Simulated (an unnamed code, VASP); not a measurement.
# One calculation of NaI, two programs

```xyz
2
Lattice="0.0000 3.2581 3.2581 3.2581 0.0000 3.2581 3.2581 3.2581 0.0000" Properties=species:S:1:pos:R:3 pbc="T T T"
Na    0.0000    0.0000    0.0000
I     3.2581    3.2581    3.2581
```

Alike in both runs: functional PBE; k mesh 6 × 6 × 6; occupations gaussian, width 0.02 eV; no spin polarisation.

The unnamed code relaxed the structure, and its values are those at the end. VASP's run is a single point on that final structure, the one shown.

|  | VASP | unnamed code |
| --- | --- | --- |
| version | VASP 6.6.1 | unnamed code |
| potentials or method | VASP PAW PBE potentials, release 64 (Na_pv, I), cutoff 500 eV | scalar-relativistic, plane waves, PAW |
| valence electrons in the cell | 14 | 26 |

|  | VASP | unnamed code | unnamed code less VASP |
| --- | --- | --- | --- |
| gap on the k mesh at the Fermi level (eV) | 3.59 | 3.59 | +0.004 |
| least direct gap on the mesh (eV) | 3.59 | 3.59 | +0.004 |
| pressure (GPa) | 0.1 | 0.1 | -0.01 |

With one functional, cell and mesh, what is left measures potentials, basis and numerics. VASP's potentials hold 14 valence electrons a cell and the unnamed code's 26, so a difference there can come from the potentials and not from the codes.

Neither program's run includes spin-orbit coupling.
